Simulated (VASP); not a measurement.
Input of a VASP 6.6.1 run:

The input INCAR:

```
PREC = Accurate
ENCUT = 600
EDIFF = 1E-7
ISMEAR = 0
SIGMA = 0.01
LREAL = F
LASPH = T
NELM = 120
ALGO = Normal
ISIF = 3
LWAVE = F
LCHARG = F
GGA = CA
IBRION = 2
NSW = 50
EDIFFG = -0.01
PSTRESS = 100.0
GGA_COMPAT = F
NELMIN = 4
```

Contents of KPOINTS:

```
regular mesh
0
Gamma
  6 6 6
```

POSCAR

```
NaBeH3
1.0
    3.3428920000      0.0000000000      0.0000000000
    0.0000000000      3.3428920000      0.0000000000
    0.0000000000      0.0000000000      3.3428920000
Na Be H
1 1 3
Direct
    0.5000000000      0.5000000000      0.5000000000
    0.0000000000      0.0000000000      0.0000000000
    0.5000000000      0.0000000000      0.0000000000
    0.0000000000      0.5000000000      0.0000000000
    0.0000000000      0.0000000000      0.5000000000
```

Potentials or basis: VASP PAW LDA potentials, release 64 (Na_pv, Be, H).

The run is started by

```console
$ cat potpaw_LDA.64/Na_pv/POTCAR potpaw_LDA.64/Be/POTCAR potpaw_LDA.64/H/POTCAR > POTCAR
$ mpirun -np 1 vasp_std > vasp.out
```

(1) Predict the space group after relaxing (to 0.1 Å).

(2) Predict the band gap on the k mesh.

Results:

(1) Pm-3m (No. 221).

(2) 1.12 eV (least direct gap 3.86 eV).

Caveat: the cell is relaxed towards a set pressure, so the run minimises the enthalpy, not the energy.

The LDA cell relaxation behind this (5 atoms in its input) needed 14 s of wall time on one MPI rank of Intel Xeon 8481C. The host was shared with other jobs, which can slow a run.
